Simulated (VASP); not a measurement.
# La2AlCo2C (Immm) in VASP: single point with PBE

Aim: the single point of La2AlCo2C with PBE.

All numbers are computed with VASP 6.6.1; they aren't measurements. Logs are shortened: lines on timing, memory, paths and dates and some standing lists are left out, and cuts for length are marked.

### 1 The cell of the first run

The structure is orthorhombic, space group Immm (No. 71). Conventional cell: a = 4.193 Å, b = 6.098 Å, c = 9.001 Å, α = 90.00°, β = 90.00°, γ = 90.00°. Within 3.6 Å of La (site symmetry mm2) lie 2 C at 2.72 Å and 6 Co at 3.05 to 3.24 Å and 1 La at 3.46 Å and 4 Al at 3.47 to 3.51 Å. Within 3.2 Å of Al (site symmetry mmm) lie 4 Co at 2.46 Å. Within 2.6 Å of Co (site symmetry m2m) lie 1 C at 1.77 Å and 2 Al at 2.46 Å and 1 Co at 2.56 Å. C (site symmetry mmm) has 2 Co at 1.77 Å within 2.4 Å.

### 2 Single point, PBE

INCAR

```
SYSTEM = La2AlCo2C
ALGO = Normal
EDIFF = 1E-6
ENCUT = 520
GGA = PE
ISIF = 2
ISMEAR = 0
LASPH = .True.
LCHARG = .False.
LREAL = Auto
LWAVE = .False.
NBANDS = 112
NELM = 80
PREC = Accurate
SIGMA = 0.05
```

KPOINTS

```
k-points
0
Gamma
  3 3 3
  0 0 0
```

POSCAR

```
La2AlCo2C
1.0
    4.1929989158     -6.0979789249      0.0000000000
    4.1929989158      6.0979789249      0.0000000000
    0.0000000000      0.0000000000      9.0005370027
La Al Co C
8 4 8 4
Direct
    0.2500000000      0.2500000000      0.1920984912
    0.7500000000      0.2500000000      0.6920984912
    0.7500000000      0.7500000000      0.1920984912
    0.2500000000      0.7500000000      0.6920984912
    0.7500000000      0.2500000000      0.3079015088
    0.2500000000      0.2500000000      0.8079015088
    0.2500000000      0.7500000000      0.3079015088
    0.7500000000      0.7500000000      0.8079015088
    0.0000000000      0.5000000000      0.0000000000
    0.5000000000      0.5000000000      0.5000000000
    0.5000000000      0.0000000000      0.0000000000
    0.0000000000      0.0000000000      0.5000000000
    0.8549244618      0.1450755382      0.0000000000
    0.3549244618      0.1450755382      0.5000000000
    0.3549244618      0.6450755382      0.0000000000
    0.8549244618      0.6450755382      0.5000000000
    0.6450755382      0.3549244618      0.0000000000
    0.1450755382      0.3549244618      0.5000000000
    0.1450755382      0.8549244618      0.0000000000
    0.6450755382      0.8549244618      0.5000000000
    0.0000000000      0.5000000000      0.5000000000
    0.5000000000      0.5000000000      0.0000000000
    0.5000000000      0.0000000000      0.5000000000
    0.0000000000      0.0000000000      0.0000000000
```

Potentials or basis: VASP PAW PBE potentials, release 64 (La, Al, Co, C).

Launch:

```
$ cat potpaw_PBE.64/La/POTCAR potpaw_PBE.64/Al/POTCAR potpaw_PBE.64/Co/POTCAR potpaw_PBE.64/C/POTCAR > POTCAR
$ mpirun -np 1 vasp_std > vasp.out
```

OUTCAR:

```text
SYSTEM = La2AlCo2C
   EDIFF = 1E-6
   ENCUT = 520
   GGA = PE
   ISIF = 2
   ISMEAR = 0
   LASPH = .True.
   LREAL = Auto
   NELM = 80
   PREC = Accurate

 ion  position               nearest neighbor table
   1  0.250  0.250  0.192-  22 2.72  24 2.72  14 3.05  18 3.05  13 3.24  19 3.24  15 3.24  17 3.24
                             6 3.46  10 3.47  12 3.47  11 3.51   9 3.51
   2  0.750  0.250  0.692-  21 2.72  23 2.72  13 3.05  17 3.05  18 3.24  20 3.24  16 3.24  14 3.24
                             5 3.46   9 3.47  11 3.47  10 3.51  12 3.51
   3  0.750  0.750  0.192-  22 2.72  24 2.72  16 3.05  20 3.05  19 3.24  15 3.24  13 3.24  17 3.24
                             8 3.46  10 3.47  12 3.47  11 3.51   9 3.51
   4  0.250  0.750  0.692-  21 2.72  23 2.72  15 3.05  19 3.05  14 3.24  20 3.24  16 3.24  18 3.24
                             7 3.46   9 3.47  11 3.47  10 3.51  12 3.51
   5  0.750  0.250  0.308-  21 2.72  23 2.72  13 3.05  17 3.05  18 3.24  20 3.24  16 3.24  14 3.24
                             2 3.46   9 3.47  11 3.47  10 3.51  12 3.51
   6  0.250  0.250  0.808-  22 2.72  24 2.72  14 3.05  18 3.05  13 3.24  19 3.24  15 3.24  17 3.24
                             1 3.46  10 3.47  12 3.47  11 3.51   9 3.51
   7  0.250  0.750  0.308-  21 2.72  23 2.72  15 3.05  19 3.05  14 3.24  20 3.24  16 3.24  18 3.24
                             4 3.46   9 3.47  11 3.47  10 3.51  12 3.51
   8  0.750  0.750  0.808-  22 2.72  24 2.72  16 3.05  20 3.05  19 3.24  15 3.24  13 3.24  17 3.24
                             3 3.46  10 3.47  12 3.47  11 3.51   9 3.51
   9  0.000  0.500  0.000-  13 2.46  15 2.46  17 2.46  19 2.46   2 3.47   4 3.47   5 3.47   7 3.47
[... 13 lines left out ...]
  16  0.855  0.645  0.500-  21 1.77  12 2.46  10 2.46  20 2.56   3 3.05   8 3.05   4 3.24   5 3.24
                             7 3.24   2 3.24
  17  0.645  0.355  0.000-  22 1.77  11 2.46   9 2.46  13 2.56   2 3.05   5 3.05   3 3.24   1 3.24
                             6 3.24   8 3.24
  18  0.145  0.355  0.500-  21 1.77  12 2.46  10 2.46  14 2.56   1 3.05   6 3.05   4 3.24   5 3.24
                             2 3.24   7 3.24
  19  0.145  0.855  0.000-  24 1.77  11 2.46   9 2.46  15 2.56   4 3.05   7 3.05   1 3.24   6 3.24
                             3 3.24   8 3.24
  20  0.645  0.855  0.500-  23 1.77  12 2.46  10 2.46  16 2.56   3 3.05   8 3.05   4 3.24   5 3.24
                             7 3.24   2 3.24
  21  0.000  0.500  0.500-  16 1.77  18 1.77   5 2.72   7 2.72   2 2.72   4 2.72
  22  0.500  0.500  0.000-  15 1.77  17 1.77   6 2.72   8 2.72   1 2.72   3 2.72
  23  0.500  0.000  0.500-  14 1.77  20 1.77   5 2.72   7 2.72   2 2.72   4 2.72
  24  0.000  0.000  0.000-  13 1.77  19 1.77   6 2.72   8 2.72   1 2.72   3 2.72

  LATTYP: Found a base centered orthorhombic cell.
 ALAT       =     8.3859978316
 B/A-ratio  =     1.4543239928
 C/A-ratio  =     1.0732815800

  Lattice vectors:

 A1 = (   4.1929989158,  -6.0979789249,   0.0000000000)
 A2 = (   4.1929989158,   6.0979789249,   0.0000000000)
 A3 = (   0.0000000000,   0.0000000000,   9.0005370027)

Analysis of symmetry for initial positions (statically):
=====================================================================
 Subroutine PRICEL returns following result:

  LATTYP: Found a body centered orthorhombic cell.
 ALAT       =     4.1929989158
 B/A-ratio  =     1.4543239928
 C/A-ratio  =     2.1465631600

  Lattice vectors:

 A1 = (  -2.0964994579,  -3.0489894624,  -4.5002685013)
 A2 = (   2.0964994579,   3.0489894624,  -4.5002685013)
 A3 = (   2.0964994579,  -3.0489894624,   4.5002685013)

   4 primitive cells build up your supercell.

 Routine SETGRP: Setting up the symmetry group for a
 base centered orthorhombic supercell.

 Subroutine GETGRP returns: Found  8 space group operations
 (whereof  8 operations were pure point group operations)
 out of a pool of  8 trial point group operations.

The static configuration has the point symmetry D_2h.

Analysis of symmetry for dynamics (positions and initial velocities):
=====================================================================
 Subroutine PRICEL returns following result:

  LATTYP: Found a body centered orthorhombic cell.
 ALAT       =     4.1929989158
 B/A-ratio  =     1.4543239928
 C/A-ratio  =     2.1465631600

  Lattice vectors:

 A1 = (  -2.0964994579,  -3.0489894624,  -4.5002685013)
 A2 = (   2.0964994579,   3.0489894624,  -4.5002685013)
[... 49 lines left out ...]

 KPOINTS: k-points

Automatic generation of k-mesh.
 Grid dimensions read from file:
 generate k-points for:    3    3    3

 Generating k-lattice:

  Cartesian coordinates                     Fractional coordinates (reciprocal lattice)
     0.039748798 -0.027331460  0.000000000     0.333333333 -0.000000000  0.000000000
     0.039748798  0.027331460  0.000000000    -0.000000000  0.333333333  0.000000000
     0.000000000  0.000000000  0.037034827     0.000000000  0.000000000  0.333333333

  Length of vectors
     0.048238736  0.048238736  0.037034827

  Shift w.r.t. Gamma in fractional coordinates (k-lattice)
     0.000000000  0.000000000  0.000000000

 Subroutine IBZKPT returns following result:
 ===========================================

 Found      8 irreducible k-points:

 Following reciprocal coordinates:
            Coordinates               Weight
  0.000000  0.000000  0.000000      1.000000
  0.333333  0.000000  0.000000      4.000000
  0.333333  0.333333  0.000000      2.000000
 -0.333333  0.333333  0.000000      2.000000
  0.000000  0.000000  0.333333      2.000000
  0.333333  0.000000  0.333333      8.000000
  0.333333  0.333333  0.333333      4.000000
 -0.333333  0.333333  0.333333      4.000000
   k-points           NKPTS =      8   k-points in BZ     NKDIM =      8   number of bands    NBANDS=    112
   number of dos      NEDOS =    301   number of ions     NIONS =     24
   total plane-waves  NPLWV = 219520
   dimension x,y,z NGX =    56 NGY =   56 NGZ =   70
   dimension x,y,z NGXF=   112 NGYF=  112 NGZF=  140
   ions per type =               8   4   8   4
   NGX,Y,Z   is equivalent  to a cutoff of  12.58, 12.58, 12.93 a.u.
   NGXF,Y,Z  is equivalent  to a cutoff of  25.16, 25.16, 25.86 a.u.
 SYSTEM =  La2AlCo2C
   PREC   = accura    normal or accurate (medium, high low for compatibility)
   ISTART =      0    job   : 0-new  1-cont  2-samecut
   ICHARG =      2    charge: 1-file 2-atom 10-const
   ISPIN  =      1    spin polarized calculation?
   LNONCOLLINEAR =      F non collinear calculations
   LSORBIT =      F    spin-orbit coupling
   LASPH  =      T    aspherical Exc in radial PAW
   ENCUT  =  520.0 eV  38.22 Ry    6.18 a.u.  13.76 13.76 16.74*2*pi/ulx,y,z
   NELM   =     80;   NELMIN=  2; NELMDL= -5     # of ELM steps
   EDIFF  = 0.1E-05   stopping-criterion for ELM
   LREAL  =      T    real-space projection
   EDIFFG = 0.1E-04   stopping-criterion for IOM
   NSW    =      0    number of steps for IOM
   IBRION =     -1    ionic relax: 0-MD 1-quasi-New 2-CG
   NFREE  =      0    steps in history (QN), initial steepest desc. (CG)
   ISIF   =      2    stress and relaxation
   ISYM   =      2    0-nonsym 1-usesym 2-fastsym
   POTIM  = 0.5000    time-step for ionic-motion
   TEBEG  =    0.0;   TEEND  =   0.0 temperature during run
   PSTRESS=    0.0 pullay stress
   NELECT =     188.0000    total number of electrons
   NUPDOWN=      -1.0000    fix difference up-down
   EMIN   =  10.00;   EMAX   =-10.00  energy-range for DOS
   EFERMI =   0.00;   METHOD = LEGACY
   ISMEAR =     0;   SIGMA  =   0.05  broadening in eV -4-tet -1-fermi 0-gaus
   EFERMI_NEDOS =   21; number of points for ismear=-14 and -15
   IALGO  =     38    algorithm
   IMIX   =      4    mixing-type and parameters
     AMIX     =   0.40;   BMIX     =  1.00
     AMIX_MAG =   1.60;   BMIX_MAG =  1.00
  volume/ion in A,a.u.               =      19.18       129.42
  Fermi-wavevector in a.u.,A,eV,Ry     =   1.214668  2.295391 20.074300  1.475419
  Thomas-Fermi vector in A             =   2.350081
   LORBIT       =      0    0 simple, 1 ext, 2 COOP (PROOUT), +10 PAW based schemes
   GGA     = PE    functional components
   LHFCALC =     F    Hartree Fock is set to
   AEXX    =    0.0000 exact exchange contribution
   IVDW    =     0    specifies the selected vdW correction
   LEPSILON=     F    determine dielectric tensor
   LRPA    =     F    only Hartree local field effects (RPA)
 non-spin polarized calculation
 Gauss-broadening in eV      SIGMA  =   0.05
  energy-cutoff  :      520.00
  volume of cell :      460.27
 maximum number of plane-waves:     12395
   NGX = 27   NGY = 27   NGZ = 33

 number of electron     188.0000031 magnetization

 Free energy of the ion-electron system (eV)
  ---------------------------------------------------
  ext. energy  EPLUGINS =         0.00000000
  ---------------------------------------------------
  free energy    TOTEN  =      -155.84863345 eV

  energy without entropy =     -155.83461456  energy(sigma->0) =     -155.84162400

 E-fermi :   8.4208     XC(G=0): -10.6559

 val. band max:        8.3796413865   @ k =   0.3333   0.0000   0.0000
 cond. band min:       8.4498040011   @ k =  -0.3333   0.3333   0.0000
 fundamental gap:      0.0701626146
 Fermi energy:         8.4207765239

 k-point     1 :       0.0000    0.0000    0.0000
  band No.  band energies     occupation
      1     -24.1358      2.00000
      2     -24.0645      2.00000
      3     -24.0645      2.00000
      4     -24.0514      2.00000
      5     -24.0349      2.00000
      6     -23.9824      2.00000
[... 861 lines left out ...]
    105       9.1232      0.00000
    106       9.1830      0.00000
 [bands above 106 left out]

------------------------ aborting loop because EDIFF is reached ----------------------------------------

  FORCE on cell =-STRESS in cart. coord.  units (eV):
  Direction    XX          YY          ZZ          XY          YZ          ZX
  --------------------------------------------------------------------------------------
  -------------------------------------------------------------------------------------
  Total       -0.2267913      0.7876529     -1.4228875      0.0000000      0.0000000      0.0000000
  in kB       -0.7894561      2.7418037     -4.9530426      0.0000000      0.0000000      0.0000000
  external PRESSURE =      -1.0002317 kB  Pullay stress =       0.0000000 kB

 VOLUME and BASIS-vectors are now :
 -----------------------------------------------------------------------------
  energy-cutoff  :      520.00
  volume of cell :      460.27
      direct lattice vectors                 reciprocal lattice vectors
     4.192998916 -6.097978925  0.000000000     0.119246394 -0.081994380  0.000000000
     4.192998916  6.097978925  0.000000000     0.119246394  0.081994380  0.000000000
     0.000000000  0.000000000  9.000537003     0.000000000  0.000000000  0.111104482

 POSITION                                       TOTAL-FORCE (eV/Angst)
 -----------------------------------------------------------------------------------
      2.09650      0.00000      1.72899         0.000000     -0.000000     -0.044695
      4.19300     -3.04899      6.22926        -0.000000     -0.000000     -0.044695
      6.28950      0.00000      1.72899         0.000000     -0.000000     -0.044695
      4.19300      3.04899      6.22926        -0.000000     -0.000000     -0.044695
      4.19300     -3.04899      2.77128         0.000000     -0.000000      0.044695
      2.09650      0.00000      7.27155         0.000000     -0.000000      0.044695
[... 16 lines left out ...]
      2.09650     -3.04899      4.50027         0.000000     -0.000000      0.000000
      0.00000      0.00000      0.00000         0.000000     -0.000000      0.000000
 -----------------------------------------------------------------------------------
    total drift:                                0.000000      0.000000      0.000000

  FREE ENERGIE OF THE ION-ELECTRON SYSTEM (eV)
  ---------------------------------------------------
  free  energy   TOTEN  =      -155.8486334455 eV

  energy  without entropy=     -155.8346145629  energy(sigma->0) =     -155.84162400
```

Wall time 25 min (1 thread of AMD EPYC 7R43 (Zen 3), shared host); peak memory 0.63 GiB.

What came out:

| Item | Value |
| --- | --- |
| Free energy | -155.8486 eV |
| Pressure | -0.1 GPa |
| Largest force | 0.045 eV/Å |
| Band gap on the k mesh | zero (bands 94 and 95 overlap by 0.20 eV) |

Forces on the atoms (eV/Å):
```
La   0.000  0.000 -0.045
La   0.000  0.000 -0.045
La   0.000  0.000 -0.045
La   0.000  0.000 -0.045
La   0.000  0.000  0.045
La   0.000  0.000  0.045
La   0.000  0.000  0.045
La   0.000  0.000  0.045
Al   0.000  0.000  0.000
Al   0.000  0.000  0.000
Al   0.000  0.000  0.000
Al   0.000  0.000  0.000
Co   0.000  0.025  0.000
Co   0.000  0.025  0.000
Co   0.000  0.025  0.000
Co   0.000  0.025  0.000
Co   0.000 -0.025  0.000
Co   0.000 -0.025  0.000
Co   0.000 -0.025  0.000
Co   0.000 -0.025  0.000
C    0.000  0.000  0.000
C    0.000  0.000  0.000
C    0.000  0.000  0.000
C    0.000  0.000  0.000
```

Caveat: spin-orbit coupling is left out, which moves the levels of the heavy elements; the run has no spin polarisation.
